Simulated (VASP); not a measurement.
SnO2: single point with r2SCAN

SnO2, a slab with vacuum:

```
CELL_PARAMETERS angstrom
3.06210 0.00000 0.00000
-1.53105 2.65185 0.00000
0.00000 0.00000 28.88642
ATOMIC_POSITIONS crystal
Sn 0.33333 0.66667 0.31157
O 0.66667 0.33333 0.35337
O 0.66667 0.33333 0.26976
```

* Program: VASP 6.6.1
* Task: single point
* Functional: r2SCAN
* Potentials or basis: VASP PAW PBE potentials, release 64 (Sn_d, O)
* Cutoff: 520 eV
* k mesh: 9 × 9 × 1
* Occupations: gaussian, width 0.01 eV
* Spin: no spin polarisation

```
Largest force          : 0.113 eV/Å
Band gap on the k mesh : 1.02 eV (least direct gap 1.75 eV)
```

Forces in eV/Å, atoms in the order of the input:
```
Sn   0.000  0.000  0.000
O    0.000  0.000  0.113
O    0.000  0.000 -0.113
```

Levels at points of the mesh, in eV from the valence-band top:
| k point | band 10 | band 11 | band 12 | band 13 | band 14 | band 15 | band 16 | band 17 |
| --- | --- | --- | --- | --- | --- | --- | --- | --- |
| (0.00, 0.00, 0.00) | -1.49 | -0.89 | -0.89 | -0.73 | 1.02 | 6.65 | 8.83 | 9.00 |

It took 2.7 min on 1 thread of Intel(R) Xeon(R) 6975P-C (Granite Rapids), with other jobs on the host, peak memory 0.39 GiB.

Caveat: the PAW data sets were made with another functional, which shifts forces and pressure a little; spin-orbit coupling is left out, which moves the levels of the heavy elements.
